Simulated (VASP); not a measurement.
# CeO2 (Fm-3m) in VASP: single point with PBE

Aim: the single point of CeO2 with PBE.

Everything below comes from runs of VASP 6.6.1. Logs are shortened: lines on timing, memory, paths and dates and some standing lists are left out, and cuts for length are marked.

### Step 1. The cell of the first run

Symmetry: Fm-3m, No. 225, cubic system. The conventional cell has a = 5.464 Å, b = 5.464 Å, c = 5.464 Å, α = 90.00°, β = 90.00°, γ = 90.00°. Ce (site symmetry m-3m) has 8 O at 2.37 Å within 3.1 Å. Within 3.1 Å of O (site symmetry -43m) lie 4 Ce at 2.37 Å and 6 O at 2.73 Å.

### Step 2. Single point, PBE

The input, INCAR:

```
PREC = Accurate ; ENCUT = 520
EDIFF = 1E-6 ; ISMEAR = 0
SIGMA = 0.02 ; LREAL = False
LASPH = True ; NELM = 80
ALGO = Normal ; ISIF = 2
LWAVE = False ; LCHARG = True
GGA = PE ; LELF = True
LVHAR = True ; NBANDS = 19
```

The input, KPOINTS:

```
regular mesh
0
Gamma
  10 10 10
```

The input, POSCAR:

```
CeO2
1.0
    0.0000000000      2.7320655990      2.7320655990
    2.7320655990      0.0000000000      2.7320655990
    2.7320655990      2.7320655990      0.0000000000
Ce O
1 2
Direct
    0.0000000000      0.0000000000      0.0000000000
    0.2500000000      0.2500000000      0.2500000000
    0.7500000000      0.7500000000      0.7500000000
```

Potentials or basis: VASP PAW PBE potentials, release 64 (Ce, O).

Run with:

```bash
$ cat potpaw_PBE.64/Ce/POTCAR potpaw_PBE.64/O/POTCAR > POTCAR
$ mpirun -np 1 vasp_std > vasp.out
```

OUTCAR:

```text
PREC = Accurate
   ENCUT = 520
   EDIFF = 1E-6
   ISMEAR = 0
   LREAL = False
   LASPH = True
   NELM = 80
   ISIF = 2
   GGA = PE

 ion  position               nearest neighbor table
   1  0.000  0.000  0.000-   3 2.37   3 2.37   3 2.37   2 2.37   2 2.37   2 2.37   3 2.37   2 2.37

   2  0.250  0.250  0.250-   1 2.37   1 2.37   1 2.37   1 2.37
   3  0.750  0.750  0.750-   1 2.37   1 2.37   1 2.37   1 2.37

  LATTYP: Found a face centered cubic cell.
 ALAT       =     5.4641311980

  Lattice vectors:

 A1 = (   0.0000000000,   2.7320655990,   2.7320655990)
 A2 = (   2.7320655990,   0.0000000000,   2.7320655990)
 A3 = (   2.7320655990,   2.7320655990,   0.0000000000)

Analysis of symmetry for initial positions (statically):
=====================================================================
 Subroutine PRICEL returns:
 Original cell was already a primitive cell.

 Routine SETGRP: Setting up the symmetry group for a
 face centered cubic supercell.

 Subroutine GETGRP returns: Found 48 space group operations
 (whereof 48 operations were pure point group operations)
 out of a pool of 48 trial point group operations.

The static configuration has the point symmetry O_h .

Analysis of symmetry for dynamics (positions and initial velocities):
=====================================================================
 Subroutine PRICEL returns:
 Original cell was already a primitive cell.

 Routine SETGRP: Setting up the symmetry group for a
 face centered cubic supercell.

 Subroutine GETGRP returns: Found 48 space group operations
 (whereof 48 operations were pure point group operations)
 out of a pool of 48 trial point group operations.

The dynamic configuration has the point symmetry O_h .

 Subroutine INISYM returns: Found 48 space group operations
 (whereof 48 operations are pure point group operations),
 and found     1 'primitive' translations

----------------------------------------------------------------------------------------

                                     Primitive cell

  volume of cell :      40.7853

  direct lattice vectors                    reciprocal lattice vectors
     0.000000000  2.732065599  2.732065599    -0.183011711  0.183011711  0.183011711
     2.732065599  0.000000000  2.732065599     0.183011711 -0.183011711  0.183011711
     2.732065599  2.732065599  0.000000000     0.183011711  0.183011711 -0.183011711

  length of vectors
     3.863724223  3.863724223  3.863724223     0.316985582  0.316985582  0.316985582

  position of ions in fractional coordinates (direct lattice)
     0.000000000  0.000000000  0.000000000
     0.250000000  0.250000000  0.250000000
     0.750000000  0.750000000  0.750000000

  ion indices of the primitive-cell ions
   primitive index   ion index
                 1           1
                 2           2
                 3           3

----------------------------------------------------------------------------------------

 KPOINTS: regular mesh

Automatic generation of k-mesh.
 Grid dimensions read from file:
 generate k-points for:   10   10   10

 Generating k-lattice:

  Cartesian coordinates                     Fractional coordinates (reciprocal lattice)
    -0.018301171  0.018301171  0.018301171     0.100000000  0.000000000  0.000000000
     0.018301171 -0.018301171  0.018301171     0.000000000  0.100000000  0.000000000
     0.018301171  0.018301171 -0.018301171     0.000000000  0.000000000  0.100000000

  Length of vectors
     0.031698558  0.031698558  0.031698558

  Shift w.r.t. Gamma in fractional coordinates (k-lattice)
     0.000000000  0.000000000  0.000000000

 Subroutine IBZKPT returns following result:
 ===========================================

 Found     47 irreducible k-points:

 Following reciprocal coordinates:
            Coordinates               Weight
  0.000000  0.000000  0.000000      1.000000
  0.100000  0.000000  0.000000      8.000000
  0.200000  0.000000  0.000000      8.000000
  0.300000  0.000000  0.000000      8.000000
  0.400000  0.000000  0.000000      8.000000
  0.500000  0.000000  0.000000      4.000000
[... 16 lines left out ...]
  0.300000  0.300000  0.000000      6.000000
  0.400000  0.300000  0.000000     24.000000
 [... further k-points ...]
   k-points           NKPTS =     47   k-points in BZ     NKDIM =     47   number of bands    NBANDS=     19
   number of dos      NEDOS =    301   number of ions     NIONS =      3
   total plane-waves  NPLWV =  27000
   dimension x,y,z NGX =    30 NGY =   30 NGZ =   30
   dimension x,y,z NGXF=    60 NGYF=   60 NGZF=   60
   ions per type =               1   2
   NGX,Y,Z   is equivalent  to a cutoff of  12.91, 12.91, 12.91 a.u.
   NGXF,Y,Z  is equivalent  to a cutoff of  25.82, 25.82, 25.82 a.u.
 SYSTEM =  unknown system
   PREC   = accura    normal or accurate (medium, high low for compatibility)
   ISTART =      0    job   : 0-new  1-cont  2-samecut
   ICHARG =      2    charge: 1-file 2-atom 10-const
   ISPIN  =      1    spin polarized calculation?
   LNONCOLLINEAR =      F non collinear calculations
   LSORBIT =      F    spin-orbit coupling
   LASPH  =      T    aspherical Exc in radial PAW
   ENCUT  =  520.0 eV  38.22 Ry    6.18 a.u.   7.18  7.18  7.18*2*pi/ulx,y,z
   NELM   =     80;   NELMIN=  2; NELMDL= -5     # of ELM steps
   EDIFF  = 0.1E-05   stopping-criterion for ELM
   LREAL  =      F    real-space projection
   EDIFFG = 0.1E-04   stopping-criterion for IOM
   NSW    =      0    number of steps for IOM
   IBRION =     -1    ionic relax: 0-MD 1-quasi-New 2-CG
   NFREE  =      0    steps in history (QN), initial steepest desc. (CG)
   ISIF   =      2    stress and relaxation
   ISYM   =      2    0-nonsym 1-usesym 2-fastsym
   POTIM  = 0.5000    time-step for ionic-motion
   TEBEG  =    0.0;   TEEND  =   0.0 temperature during run
   PSTRESS=    0.0 pullay stress
   NELECT =      24.0000    total number of electrons
   NUPDOWN=      -1.0000    fix difference up-down
   EMIN   =  10.00;   EMAX   =-10.00  energy-range for DOS
   EFERMI =   0.00;   METHOD = LEGACY
   ISMEAR =     0;   SIGMA  =   0.02  broadening in eV -4-tet -1-fermi 0-gaus
   EFERMI_NEDOS =   21; number of points for ismear=-14 and -15
   IALGO  =     38    algorithm
   IMIX   =      4    mixing-type and parameters
     AMIX     =   0.40;   BMIX     =  1.00
     AMIX_MAG =   1.60;   BMIX_MAG =  1.00
  volume/ion in A,a.u.               =      13.60        91.74
  Fermi-wavevector in a.u.,A,eV,Ry     =   1.371863  2.592445 25.606280  1.882008
  Thomas-Fermi vector in A             =   2.497522
   LORBIT       =      0    0 simple, 1 ext, 2 COOP (PROOUT), +10 PAW based schemes
   GGA     = PE    functional components
   LHFCALC =     F    Hartree Fock is set to
   AEXX    =    0.0000 exact exchange contribution
   IVDW    =     0    specifies the selected vdW correction
   LEPSILON=     F    determine dielectric tensor
   LRPA    =     F    only Hartree local field effects (RPA)
 non-spin polarized calculation
 Gauss-broadening in eV      SIGMA  =   0.02
  energy-cutoff  :      520.00
  volume of cell :       40.79
 maximum number of plane-waves:      1113
 NGX is ok and might be reduce to    30

 number of electron      23.9999992 magnetization

 Free energy of the ion-electron system (eV)
  ---------------------------------------------------
  ext. energy  EPLUGINS =         0.00000000
  ---------------------------------------------------
  free energy    TOTEN  =       -26.23002761 eV

  energy without entropy =      -26.23002761  energy(sigma->0) =      -26.23002761

 E-fermi :   5.1111     XC(G=0): -11.1676

 val. band max:        5.0215490841   @ k =  -0.3000   0.3000   0.0000
 cond. band min:       6.9071354973   @ k =   0.5000   0.0000   0.0000
 fundamental gap:      1.8855864132
 Fermi energy:         5.1110824364

 k-point     1 :       0.0000    0.0000    0.0000
  band No.  band energies     occupation
      1     -27.4314      2.00000
      2     -11.2239      2.00000
      3     -10.2765      2.00000
      4      -9.6093      2.00000
      5      -9.6093      2.00000
      6      -9.6093      2.00000
[... 11 lines left out ...]
     18       7.8443      0.00000
     19       7.8443      0.00000

 k-point     2 :       0.1000    0.0000    0.0000
  band No.  band energies     occupation
      1     -27.4146      2.00000
      2     -11.5808      2.00000
      3     -10.3508      2.00000
      4      -9.6312      2.00000
      5      -9.6312      2.00000
      6      -9.2369      2.00000
[... 11 lines left out ...]
     18       7.7843      0.00000
     19       7.7843      0.00000

 k-point     3 :       0.2000    0.0000    0.0000
  band No.  band energies     occupation
      1     -27.3696      2.00000
      2     -12.1969      2.00000
      3     -10.5628      2.00000
      4      -9.6874      2.00000
      5      -9.6874      2.00000
      6      -8.5437      2.00000
[... 11 lines left out ...]
     18       7.6860      0.00000
     19       7.6860      0.00000

 k-point     4 :       0.3000    0.0000    0.0000
  band No.  band energies     occupation
      1     -27.3127      2.00000
      2     -12.7452      2.00000
      3     -10.8058      2.00000
      4      -9.7550      2.00000
      5      -9.7550      2.00000
      6      -7.8852      2.00000
[... 11 lines left out ...]
     18       7.6513      0.00000
     19       7.6513      0.00000

 k-point     5 :       0.4000    0.0000    0.0000
  band No.  band energies     occupation
      1     -27.2659      2.00000
      2     -13.1133      2.00000
      3     -10.9863      2.00000
      4      -9.8082      2.00000
      5      -9.8082      2.00000
      6      -7.4203      2.00000
[... 11 lines left out ...]
     18       7.6752      0.00000
     19       7.7135      0.00000

 k-point     6 :       0.5000    0.0000    0.0000
  band No.  band energies     occupation
      1     -27.2477      2.00000
      2     -13.2426      2.00000
      3     -11.0518      2.00000
      4      -9.8282      2.00000
      5      -9.8282      2.00000
      6      -7.2521      2.00000
[... 11 lines left out ...]
     18       7.6954      0.00000
     19       7.7677      0.00000

 k-point     7 :       0.1000    0.1000    0.0000
  band No.  band energies     occupation
      1     -27.4088      2.00000
      2     -11.6755      2.00000
      3     -10.3529      2.00000
      4      -9.6654      2.00000
      5      -9.6654      2.00000
      6      -9.1060      2.00000
[... 11 lines left out ...]
     18       7.7971      0.00000
     19       7.7971      0.00000

 k-point     8 :       0.2000    0.1000    0.0000
  band No.  band energies     occupation
      1     -27.3732      2.00000
      2     -12.1397      2.00000
      3     -10.5849      2.00000
      4      -9.7310      2.00000
      5      -9.5991      2.00000
      6      -8.6097      2.00000
[... 256 lines left out ...]
 k-point    20 :      -0.4000    0.2000    0.0000
  band No.  band energies     occupation
      1     -27.2230      2.00000
      2     -13.0316      2.00000
      3     -12.0929      2.00000
      4      -9.9047      2.00000
      5      -8.7238      2.00000
      6      -7.5975      2.00000
[... 11 lines left out ...]
     18       7.5118      0.00000
     19       7.8564      0.00000

 k-point    21 :      -0.3000    0.2000    0.0000
  band No.  band energies     occupation
      1     -27.2485      2.00000
      2     -12.8814      2.00000
      3     -11.9768      2.00000
      4      -9.8311      2.00000
      5      -8.6923      2.00000
      6      -7.8696      2.00000
[... 11 lines left out ...]
     18       7.4690      0.00000
     19       7.7628      0.00000

 k-point    22 :      -0.2000    0.2000    0.0000
  band No.  band energies     occupation
      1     -27.2930      2.00000
      2     -12.6946      2.00000
      3     -11.5417      2.00000
      4      -9.7509      2.00000
      5      -8.9492      2.00000
      6      -8.1216      2.00000
[... 11 lines left out ...]
     18       7.4841      0.00000
     19       7.6554      0.00000

 k-point    23 :       0.3000    0.3000    0.0000
  band No.  band energies     occupation
      1     -27.2729      2.00000
      2     -13.0200      2.00000
      3     -10.7629      2.00000
      4      -9.9754      2.00000
      5      -9.9754      2.00000
      6      -7.4165      2.00000
[... 11 lines left out ...]
     18       7.5327      0.00000
     19       7.6773      0.00000

 k-point    24 :       0.4000    0.3000    0.0000
  band No.  band energies     occupation
      1     -27.2355      2.00000
      2     -13.2168      2.00000
      3     -11.2165      2.00000
      4     -10.0353      2.00000
      5      -9.6674      2.00000
      6      -7.1660      2.00000
[... 11 lines left out ...]
     18       7.5113      0.00000
     19       7.8083      0.00000

 [... further k-points ...]

------------------------ aborting loop because EDIFF is reached ----------------------------------------

  FORCE on cell =-STRESS in cart. coord.  units (eV):
  Direction    XX          YY          ZZ          XY          YZ          ZX
  --------------------------------------------------------------------------------------
  -------------------------------------------------------------------------------------
  Total       -0.0104391     -0.0104391     -0.0104391      0.0000000      0.0000000      0.0000000
  in kB       -0.4100809     -0.4100809     -0.4100809      0.0000000      0.0000000      0.0000000
  external PRESSURE =      -0.4100809 kB  Pullay stress =       0.0000000 kB

 VOLUME and BASIS-vectors are now :
 -----------------------------------------------------------------------------
  energy-cutoff  :      520.00
  volume of cell :       40.79
      direct lattice vectors                 reciprocal lattice vectors
     0.000000000  2.732065599  2.732065599    -0.183011711  0.183011711  0.183011711
     2.732065599  0.000000000  2.732065599     0.183011711 -0.183011711  0.183011711
     2.732065599  2.732065599  0.000000000     0.183011711  0.183011711 -0.183011711

 POSITION                                       TOTAL-FORCE (eV/Angst)
 -----------------------------------------------------------------------------------
      0.00000      0.00000      0.00000        -0.000000     -0.000000      0.000000
      1.36603      1.36603      1.36603         0.000000      0.000000      0.000000
      4.09810      4.09810      4.09810        -0.000000     -0.000000     -0.000000
 -----------------------------------------------------------------------------------
    total drift:                                0.000000     -0.000000      0.000000

  FREE ENERGIE OF THE ION-ELECTRON SYSTEM (eV)
  ---------------------------------------------------
  free  energy   TOTEN  =       -26.2300276054 eV

  energy  without entropy=      -26.2300276054  energy(sigma->0) =      -26.23002761
```

It took 45 s on 1 thread of Intel Xeon Platinum 8488C (Sapphire Rapids), shared host; peak memory 0.2 GiB.

What came out:

| Item | Value |
| --- | --- |
| Free energy | -26.2300 eV |
| Pressure | 0.0 GPa |
| Band gap on the k mesh | 1.89 eV (least direct gap 1.95 eV) |

Levels at points of the mesh, in eV from the valence-band top:
```
           k point  band 9  band 10  band 11  band 12  band 13  band 14  band 15  band 16
(0.00, 0.00, 0.00)   -3.69    -0.55    -0.55    -0.55     2.19     2.19     2.19     2.42
(0.50, 0.00, 0.00)   -1.23    -1.16    -0.76    -0.76     1.89     2.06     2.06     2.20
(0.50, 0.50, 0.00)   -1.17    -0.71    -0.71    -0.56     1.92     2.01     2.01     2.17
```

Caveat: spin-orbit coupling is left out, which moves the levels of the heavy elements.
